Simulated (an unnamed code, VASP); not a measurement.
**Two plane-wave programs on SrTiO3**

```
CELL_PARAMETERS angstrom
-3.93640 0.00000 -3.93640
0.00000 -3.93640 -3.93640
-3.93640 -3.93640 0.00000
ATOMIC_POSITIONS crystal
Sr 0.00352 0.00352 0.99648
Sr 0.50352 0.50352 0.49648
Ti 0.26635 0.26635 0.23365
Ti 0.76635 0.76635 0.73365
O 0.97830 0.47830 0.02170
O 0.47830 0.97830 0.52170
O 0.97830 0.47830 0.52170
O 0.47830 0.97830 0.02170
O 0.97523 0.97523 0.52477
O 0.47523 0.47523 0.02477
```

Change from the starting cell: mode 1 (-138.1 1/cm) frozen in, largest displacement +0.195 Å.

Alike in both runs: task single point; functional PBE; k mesh 6 × 6 × 6; occupations gaussian, width 0.05 eV; no spin polarisation.

|  | VASP | unnamed code |
| --- | --- | --- |
| version | VASP 6.6.1 | unnamed code |
| potentials or method | VASP PAW PBE potentials, release 64 (Sr_sv, Ti_sv, O) | scalar-relativistic, plane waves, PAW |
| plane-wave cutoff (eV) | 520 | 420 |
| valence electrons in the cell | 80 | 80 |

The unnamed code gave:

- gap on the k mesh at the Fermi level (eV): 2.07
- least direct gap on the mesh (eV): 2.07
- pressure (GPa): 8.0
- traceless stress, the component that is largest in VASP (GPa): 13.75
- rms of the force components (eV/Å): 1.613

Question: What did VASP give for the same quantities?

Answer: gap on the k mesh at the Fermi level (eV): 2.04; least direct gap on the mesh (eV): 2.04; pressure (GPa): 8.7; traceless stress, the component that is largest in VASP (GPa): 14.19; rms of the force components (eV/Å): 1.694.

Atom by atom the forces differ by 0.082 eV/Å (rms over components).

How long it took:

- unnamed code: 4.2 s of wall time on 2 threads of an Intel Xeon 6975P-C (Granite Rapids), started by `dft run input.yaml --threads 2 --pin off --max-ram 5120MiB --backend cpu --events-out ev --progress --plain --runs-dir out`.

Each run was timed once on a host shared with other jobs, which can slow it. A run may also have computed things that aren't shown. The unnamed code was a development build.
